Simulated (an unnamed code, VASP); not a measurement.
## One calculation of GaP, two programs

The input INCAR:

```
PREC = Accurate
ENCUT = 450
EDIFF = 1E-7
ISMEAR = 0
SIGMA = 0.02
LREAL = F
LASPH = T
NELM = 120
ALGO = Normal
ISIF = 2
LWAVE = F
LCHARG = F
GGA = PS
IBRION = 2
NSW = 60
EDIFFG = -0.002
GGA_COMPAT = F
NELMIN = 4
```

The input KPOINTS:

```
Automatic mesh
0
Gamma
  8 8 8
```

File POSCAR:

```
GaP
1.0
   -0.0144187370      2.7066615093      2.7310594920
    2.7066615093     -0.0144187370      2.7310594920
    2.6922427723      2.6922427723      0.0000000000
Ga P
1 1
Direct
   -0.0007734219     -0.0007734219      0.0007734219
    0.2507734219      0.2507734219      0.2492265781
```

Input for the unnamed code:

```yaml
crystal:
  lattice:
    - [-0.014418737, 2.7066615093, 2.731059492]
    - [2.7066615093, -0.014418737, 2.731059492]
    - [2.6922427723, 2.6922427723, 0.0]
  atoms:
    - { symbol: Ga, position: [-0.0007734219, -0.0007734219, 0.0007734219] }
    - { symbol: P, position: [0.2507734219, 0.2507734219, 0.2492265781] }
basis:
  ecutwfc: 420
kpoints:
  mp_grid: { grid: [8, 8, 8] }
hamiltonian:
  xc: pbesol
  pseudopotentials: { kind: paw, paw: { folder: soft_1 } }
scf:
  occupations: { method: gaussian, width: 0.02 }
output:
  forces: true
  stress: true
  eigenvalues: true
relax:
  adjacent_minimum: "off"
  f_tol: 0.002
  max_steps: 40
```

Change from the starting cell: strained cell.

Alike in both runs: task relaxation of the atoms; functional PBEsol; k mesh 8 × 8 × 8; occupations gaussian, width 0.02 eV; no spin polarisation.

|  | VASP | unnamed code |
| --- | --- | --- |
| version | VASP 6.6.1 | unnamed code |
| potentials or method | VASP PAW PBE potentials, release 64 (Ga_d, P), cutoff 450 eV | scalar-relativistic, plane waves, PAW |
| valence electrons in the cell | 18 | 18 |

|  | VASP | unnamed code | unnamed code less VASP |
| --- | --- | --- | --- |
| gap on the k mesh at the Fermi level, each at its own relaxed structure (eV) | 1.41 | 1.41 | -0.003 |

VASP's potentials were made for PBE, not for PBEsol, and the unnamed code warns of the same on its side. The unnamed code's warnings: stress scf threshold loose.

How long it took:

- unnamed code: 2.1 s of wall time on 4 threads of an Intel Xeon Platinum 8488C (Sapphire Rapids), started by `dft run input.yaml --threads 4 --pin off --max-ram 10240MiB --backend cpu --events-out ev --progress --plain --runs-dir out`.

Each time is that of a single run on a shared host, so it is rough. The unnamed code's time covers its whole relaxation, of 2 steps. The unnamed code was a development build.
